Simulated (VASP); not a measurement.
A run of VASP 6.6.1 is set up as follows.

File POSCAR:

```
Si7Ge
1.0
    5.4679684317      0.0000000000      0.0000000000
    0.0000000000      5.4679684317      0.0000000000
    0.0000000000      0.0000000000      5.4679684317
Si Ge
7 1
Direct
    0.2524307582      0.2524307582      0.2867213731
    0.0000000000      0.5000000000      0.5342906149
    0.5000000000      0.5000000000      0.0342906149
    0.5000000000      0.0000000000      0.5342906149
    0.7475692418      0.2524307582      0.7818598567
    0.7475692418      0.7475692418      0.2867213731
    0.2524307582      0.7475692418      0.7818598567
    0.0000000000      0.0000000000      0.0000000000
```

The input INCAR.step1:

```
ALGO     = Normal         # electronic algorithm
EDIFF    = 1E-4           # SCF threshold, eV
ENCUT    = 520            # plane-wave cutoff, eV
GGA      = PE             # functional
ISMEAR   = 0              # smearing method
LASPH    = True           # aspherical terms in the spheres
LCHARG   = False          # write CHGCAR
LREAL    = False          # projectors in reciprocal space
LWAVE    = True           # write WAVECAR
NBANDS   = 31             # bands
NELM     = 100            # most SCF steps
PREC     = Accurate       # precision mode
SIGMA    = 0.05           # smearing width, eV
```

File INCAR.step2:

```
ALGO     = Normal         # electronic algorithm
EDIFF    = 1E-6           # SCF threshold, eV
ENCUT    = 520            # plane-wave cutoff, eV
ISIF     = 2              # what is computed and relaxed
ISMEAR   = 0              # smearing method
ISTART   = 1            
LASPH    = True           # aspherical terms in the spheres
LCHARG   = True           # write CHGCAR
LELF     = True           # ELF
LMIXTAU  = True         
LREAL    = False          # projectors in reciprocal space
LVHAR    = True         
LWAVE    = False          # write WAVECAR
METAGGA  = R2SCAN         # meta-GGA
NBANDS   = 31             # bands
NELM     = 100            # most SCF steps
PREC     = Accurate       # precision mode
SIGMA    = 0.05           # smearing width, eV
```

Contents of KPOINTS:

```
k-points
0
Gamma
  6 6 6
```

Potentials or basis: VASP PAW PBE potentials, release 64 (Si, Ge_d).

The run is started by

```console
$ cat potpaw_PBE.64/Si/POTCAR potpaw_PBE.64/Ge_d/POTCAR > POTCAR
$ cp INCAR.step1 INCAR
$ mpirun -np 1 vasp_std > vasp.out
$ cp INCAR.step2 INCAR
$ mpirun -np 1 vasp_std > vasp.out
```

(1) Predict the pressure.

(2) Predict the largest force.

(3) Predict the band gap on the k mesh.

Results:

(1) 0.2 GPa.

(2) 2.424 eV/Å.

(3) 0.39 eV.

Caveat: the cell differs from its parent crystal (all Si atoms moved +0.188 Å, as atom 1 along Cartesian [0 0 1]); the PAW data sets were made with another functional, which shifts forces and pressure a little.

Time and hardware: the r2SCAN single point behind this (8 atoms in its input) took 15 min (wall time) on one MPI rank of Intel Xeon 8259CL. The host was shared, so the time is rough.
